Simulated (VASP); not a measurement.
# Cs2As (Fm-3m) in VASP: a series of runs

Cs2As is run at these levels: PBEsol; tasks: relaxation of cell and atoms, single point.

Program: VASP 6.6.1. These are calculated values, not measurements. Logs are shortened: lines on timing, memory, paths and dates and some standing lists are left out, and cuts for length are marked.

### 1 The cell of the first run

Symmetry: Fm-3m, No. 225, cubic system. Conventional cell: a = 7.584 Å, b = 7.584 Å, c = 7.584 Å, α = 90.00°, β = 90.00°, γ = 90.00°. Within 4.3 Å of Cs (site symmetry -43m) lie 4 As at 3.28 Å and 6 Cs at 3.79 Å. Within 4.3 Å of As (site symmetry m-3m) lie 8 Cs at 3.28 Å.

### 2 Relaxation of cell and atoms, PBEsol

Input file INCAR:

```
ALGO = Normal
EDIFF = 1E-7
EDIFFG = -0.01
ENCUT = 500
GGA = PS
GGA_COMPAT = F
IBRION = 2
ISIF = 3
ISMEAR = -1
ISYM = 0
LASPH = T
LCHARG = F
LREAL = F
LWAVE = F
NELM = 120
NELMIN = 4
NSW = 60
PREC = Accurate
SIGMA = 0.0902
```

Input file KPOINTS:

```
k-points
0
Gamma
  4 4 4
```

Input file POSCAR:

```
Cs2As
1.0
    0.0000000000      3.7919770000      3.7919770000
    3.7919770000      0.0000000000      3.7919770000
    3.7919770000      3.7919770000      0.0000000000
Cs As
2 1
Direct
    0.2500000000      0.2500000000      0.2500000000
    0.7500000000      0.7500000000      0.7500000000
    0.0000000000      0.0000000000      0.0000000000
```

Potentials or basis: VASP PAW PBE potentials, release 64 (Cs_sv, As).

Run with:

```
$ cat potpaw_PBE.64/Cs_sv/POTCAR potpaw_PBE.64/As/POTCAR > POTCAR
$ mpirun -np 1 vasp_std > vasp.out
```

OUTCAR:

```text
EDIFF = 1E-7
   EDIFFG = -0.01
   ENCUT = 500
   GGA = PS
   IBRION = 2
   ISIF = 3
   ISMEAR = -1
   ISYM = 0
   LASPH = T
   LREAL = F
   NELM = 120
   NELMIN = 4
   NSW = 60
   PREC = Accurate

 ion  position               nearest neighbor table
   1  0.250  0.250  0.250-
   2  0.750  0.750  0.750-
   3  0.000  0.000  0.000-

IMPORTANT INFORMATION: All symmetrisations will be switched off!
NOSYMM: (Re-)initialisation of all symmetry stuff for point group C_1.

----------------------------------------------------------------------------------------

                                     Primitive cell

  volume of cell :     109.0504

  direct lattice vectors                    reciprocal lattice vectors
     0.000000000  3.791977000  3.791977000    -0.131857340  0.131857340  0.131857340
     3.791977000  0.000000000  3.791977000     0.131857340 -0.131857340  0.131857340
     3.791977000  3.791977000  0.000000000     0.131857340  0.131857340 -0.131857340

  length of vectors
     5.362665302  5.362665302  5.362665302     0.228383612  0.228383612  0.228383612

  position of ions in fractional coordinates (direct lattice)
     0.250000000  0.250000000  0.250000000
     0.750000000  0.750000000  0.750000000
     0.000000000  0.000000000  0.000000000

  ion indices of the primitive-cell ions
   primitive index   ion index
                 1           1
                 2           2
                 3           3

----------------------------------------------------------------------------------------

 KPOINTS: k-points

Automatic generation of k-mesh.
 Grid dimensions read from file:
 generate k-points for:    4    4    4

 Generating k-lattice:

  Cartesian coordinates                     Fractional coordinates (reciprocal lattice)
    -0.032964335  0.032964335  0.032964335     0.250000000  0.000000000  0.000000000
     0.032964335 -0.032964335  0.032964335     0.000000000  0.250000000  0.000000000
     0.032964335  0.032964335 -0.032964335     0.000000000  0.000000000  0.250000000

  Length of vectors
     0.057095903  0.057095903  0.057095903

  Shift w.r.t. Gamma in fractional coordinates (k-lattice)
     0.000000000  0.000000000  0.000000000

 Subroutine IBZKPT returns following result:
 ===========================================

 Found     36 irreducible k-points:

 Following reciprocal coordinates:
            Coordinates               Weight
  0.000000  0.000000  0.000000      1.000000
  0.250000  0.000000  0.000000      2.000000
  0.000000  0.250000  0.000000      2.000000
  0.000000  0.000000  0.250000      2.000000
  0.250000  0.250000  0.250000      2.000000
  0.500000  0.000000  0.000000      1.000000
[... 16 lines left out ...]
  0.250000  0.500000  0.500000      2.000000
  0.500000  0.000000  0.250000      2.000000
 [... further k-points ...]
   k-points           NKPTS =     36   k-points in BZ     NKDIM =     36   number of bands    NBANDS=     15
   number of dos      NEDOS =    301   number of ions     NIONS =      3
   total plane-waves  NPLWV =  64000
   dimension x,y,z NGX =    40 NGY =   40 NGZ =   40
   dimension x,y,z NGXF=    80 NGYF=   80 NGZF=   80
   ions per type =               2   1
   NGX,Y,Z   is equivalent  to a cutoff of  12.40, 12.40, 12.40 a.u.
   NGXF,Y,Z  is equivalent  to a cutoff of  24.80, 24.80, 24.80 a.u.
 SYSTEM =  unknown system
   PREC   = accura    normal or accurate (medium, high low for compatibility)
   ISTART =      0    job   : 0-new  1-cont  2-samecut
   ICHARG =      2    charge: 1-file 2-atom 10-const
   ISPIN  =      1    spin polarized calculation?
   LNONCOLLINEAR =      F non collinear calculations
   LSORBIT =      F    spin-orbit coupling
   LASPH  =      T    aspherical Exc in radial PAW
   ENCUT  =  500.0 eV  36.75 Ry    6.06 a.u.   9.78  9.78  9.78*2*pi/ulx,y,z
   NELM   =    120;   NELMIN=  4; NELMDL= -5     # of ELM steps
   EDIFF  = 0.1E-06   stopping-criterion for ELM
   LREAL  =      F    real-space projection
   EDIFFG = -.1E-01   stopping-criterion for IOM
   NSW    =     60    number of steps for IOM
   IBRION =      2    ionic relax: 0-MD 1-quasi-New 2-CG
   NFREE  =      1    steps in history (QN), initial steepest desc. (CG)
   ISIF   =      3    stress and relaxation
   ISYM   =      0    0-nonsym 1-usesym 2-fastsym
   POTIM  = 0.5000    time-step for ionic-motion
   TEBEG  =    0.0;   TEEND  =   0.0 temperature during run
   PSTRESS=    0.0 pullay stress
   NELECT =      23.0000    total number of electrons
   NUPDOWN=      -1.0000    fix difference up-down
   EMIN   =  10.00;   EMAX   =-10.00  energy-range for DOS
   EFERMI =   0.00;   METHOD = LEGACY
   ISMEAR =    -1;   SIGMA  =   0.09  broadening in eV -4-tet -1-fermi 0-gaus
   EFERMI_NEDOS =   21; number of points for ismear=-14 and -15
   IALGO  =     38    algorithm
   IMIX   =      4    mixing-type and parameters
     AMIX     =   0.40;   BMIX     =  1.00
     AMIX_MAG =   1.60;   BMIX_MAG =  1.00
  volume/ion in A,a.u.               =      36.35       245.30
  Fermi-wavevector in a.u.,A,eV,Ry     =   0.974485  1.841509 12.920374  0.949621
  Thomas-Fermi vector in A             =   2.104948
   LORBIT       =      0    0 simple, 1 ext, 2 COOP (PROOUT), +10 PAW based schemes
   GGA     = PS    functional components
   LHFCALC =     F    Hartree Fock is set to
   AEXX    =    0.0000 exact exchange contribution
   IVDW    =     0    specifies the selected vdW correction
   LEPSILON=     F    determine dielectric tensor
   LRPA    =     F    only Hartree local field effects (RPA)
 conjugate gradient relaxation of ions
 non-spin polarized calculation
  energy-cutoff  :      500.00
  volume of cell :      109.05
 maximum number of plane-waves:      2788
   NGX = 19   NGY = 19   NGZ = 19

--------------------------------------- Ionic step        1  -------------------------------------------

 number of electron      23.0000004 magnetization

 Free energy of the ion-electron system (eV)
  ---------------------------------------------------
  ext. energy  EPLUGINS =         0.00000000
  ---------------------------------------------------
  free energy    TOTEN  =        -6.85284969 eV

  energy without entropy =       -6.72373709  energy(sigma->0) =       -6.78829339

------------------------ aborting loop because EDIFF is reached ----------------------------------------

  FORCE on cell =-STRESS in cart. coord.  units (eV):
  Direction    XX          YY          ZZ          XY          YZ          ZX
  --------------------------------------------------------------------------------------
  -------------------------------------------------------------------------------------
  Total        4.7965936      4.7965919      4.7965928     -0.0000029      0.0000032      0.0000017
  in kB       70.4719723     70.4719474     70.4719599     -0.0000432      0.0000463      0.0000247
  external PRESSURE =      70.4719599 kB  Pullay stress =       0.0000000 kB

 VOLUME and BASIS-vectors are now :
 -----------------------------------------------------------------------------
  energy-cutoff  :      500.00
  volume of cell :      109.05
      direct lattice vectors                 reciprocal lattice vectors
     0.000000000  3.791977000  3.791977000    -0.131857340  0.131857340  0.131857340
     3.791977000  0.000000000  3.791977000     0.131857340 -0.131857340  0.131857340
     3.791977000  3.791977000  0.000000000     0.131857340  0.131857340 -0.131857340
[... 112 lines left out ...]
 POSITION                                       TOTAL-FORCE (eV/Angst)
 -----------------------------------------------------------------------------------
      2.10682      2.10682      2.10682         0.000001      0.000000     -0.000000
      6.32045      6.32045      6.32045        -0.000001     -0.000000      0.000001
      8.42726      4.21363      4.21363         0.000000      0.000000     -0.000000
 -----------------------------------------------------------------------------------
    total drift:                               -0.000000     -0.000000      0.000000

  FREE ENERGIE OF THE ION-ELECTRON SYSTEM (eV)
  ---------------------------------------------------
  free  energy   TOTEN  =        -7.5319322952 eV

  energy  without entropy=       -7.3804089603  energy(sigma->0) =       -7.45617063

--------------------------------------- Ionic step        5  -------------------------------------------

 number of electron      23.0000000 magnetization

 Free energy of the ion-electron system (eV)
  ---------------------------------------------------
  ext. energy  EPLUGINS =         0.00000000
  ---------------------------------------------------
  free energy    TOTEN  =        -7.53200565 eV

  energy without entropy =       -7.37967060  energy(sigma->0) =       -7.45583812

 E-fermi :   0.9264     XC(G=0):  -7.4449

 val. band max:        0.9079040603   @ k =   0.5000   0.0000   0.2500
 cond. band min:       1.0397607151   @ k =  -0.2500   0.5000   0.2500
 fundamental gap:      0.1318566548
 Fermi energy:         0.9264206455

 k-point     1 :       0.0000    0.0000    0.0000
  band No.  band energies     occupation
      1     -20.9899      2.00000
      2     -20.8238      2.00000
      3      -8.0085      2.00000
      4      -8.0085      2.00000
      5      -8.0085      2.00000
      6      -7.7179      2.00000
      7      -7.5088      2.00000
      8      -7.5088      2.00000
      9      -7.5088      2.00000
     10       0.3580      1.99634
     11       0.3580      1.99634
     12       0.3580      1.99634
     13       2.2602      0.00000
     14       3.6684      0.00000
     15       3.6684      0.00000
[... 397 lines left out ...]
 k-point    24 :       0.5000    0.0000    0.2500
  band No.  band energies     occupation
      1     -20.9238      2.00000
      2     -20.8848      2.00000
      3      -8.6761      2.00000
      4      -8.0809      2.00000
      5      -8.0498      2.00000
      6      -7.5770      2.00000
      7      -7.5267      2.00000
      8      -7.4769      2.00000
      9      -6.9470      2.00000
     10       0.3462      1.99679
     11       0.8393      1.44857
     12       0.9079      1.10228
     13       3.2560      0.00000
     14       4.6461      0.00000
     15       4.6865      0.00000

 [... further k-points ...]
[... 5 lines left out ...]
  --------------------------------------------------------------------------------------
  -------------------------------------------------------------------------------------
  Total       -0.0192421     -0.0192418     -0.0192418     -0.0000013      0.0000005     -0.0000001
  in kB       -0.2048135     -0.2048103     -0.2048101     -0.0000135      0.0000055     -0.0000016
  external PRESSURE =      -0.2048113 kB  Pullay stress =       0.0000000 kB

 VOLUME and BASIS-vectors are now :
 -----------------------------------------------------------------------------
  energy-cutoff  :      500.00
  volume of cell :      150.52
      direct lattice vectors                 reciprocal lattice vectors
    -0.000000112  4.222064611  4.222064688    -0.118425474  0.118425466  0.118425475
     4.222064631  0.000000019  4.222064555     0.118425465 -0.118425482  0.118425483
     4.222064216  4.222064064  0.000000434     0.118425489  0.118425497 -0.118425491

 POSITION                                       TOTAL-FORCE (eV/Angst)
 -----------------------------------------------------------------------------------
      2.11103      2.11103      2.11103         0.000001      0.000000     -0.000000
      6.33310      6.33310      6.33310        -0.000001     -0.000001      0.000000
      8.44413      4.22206      4.22207         0.000000      0.000000     -0.000000
 -----------------------------------------------------------------------------------
    total drift:                               -0.000000     -0.000000     -0.000000

  FREE ENERGIE OF THE ION-ELECTRON SYSTEM (eV)
  ---------------------------------------------------
  free  energy   TOTEN  =        -7.5320056459 eV

  energy  without entropy=       -7.3796706002  energy(sigma->0) =       -7.45583812

 reached required accuracy - stopping structural energy minimisation
```

Wall time 5.1 min (1 thread of Intel Xeon 8481C, shared host); peak memory 0.27 GiB.

Results:

* Free energy: -7.5320 eV
* Relaxed volume: 50.17 Å³/atom
* Relaxed cell: a = 5.971 Å, b = 5.971 Å, c = 5.971 Å, α = 60.00°, β = 60.00°, γ = 60.00°
* Space group after relaxing (to 0.1 Å): Fm-3m (No. 225)
* Energy gained by relaxing: 226.4 meV/atom
* Ionic steps: 5
* Pressure after relaxing: 0.0 GPa
* Band gap on the k mesh: zero (an odd number of electrons rules out a gap without spin polarisation)

The path:
| step | energy change (eV) | largest force (eV/Å) | pressure (GPa) | volume (Å³) |
| --- | --- | --- | --- | --- |
| 1 | 0.0000 | 0.0000 | 7.05 | 109.05 |
| 2 | -0.6269 | 0.0000 | 1.31 | 136.28 |
| 3 | -0.6734 | 0.0000 | 0.39 | 145.33 |
| 4 | -0.6791 | 0.0000 | 0.05 | 149.62 |
| 5 | -0.6792 | 0.0000 | -0.02 | 150.52 |

Final structure:
```yaml
crystal:
  lattice:
    - [0.00000, 4.22206, 4.22206]
    - [4.22206, 0.00000, 4.22206]
    - [4.22206, 4.22206, 0.00000]
  atoms:
    - { symbol: Cs, position: [0.25000, 0.25000, 0.25000] }
    - { symbol: Cs, position: [0.75000, 0.75000, 0.75000] }
    - { symbol: As, position: [0.00000, 0.00000, 0.00000] }
```

Caveat: the volume moved by over 15 % at a fixed basis, so the end points are rough; the PAW data sets were made with another functional, which shifts forces and pressure a little; spin-orbit coupling is left out, which moves the levels of the heavy elements.

[end of part 1 of 3]

The gap in the log of VASP goes by the Fermi energy; the results here count the filled bands.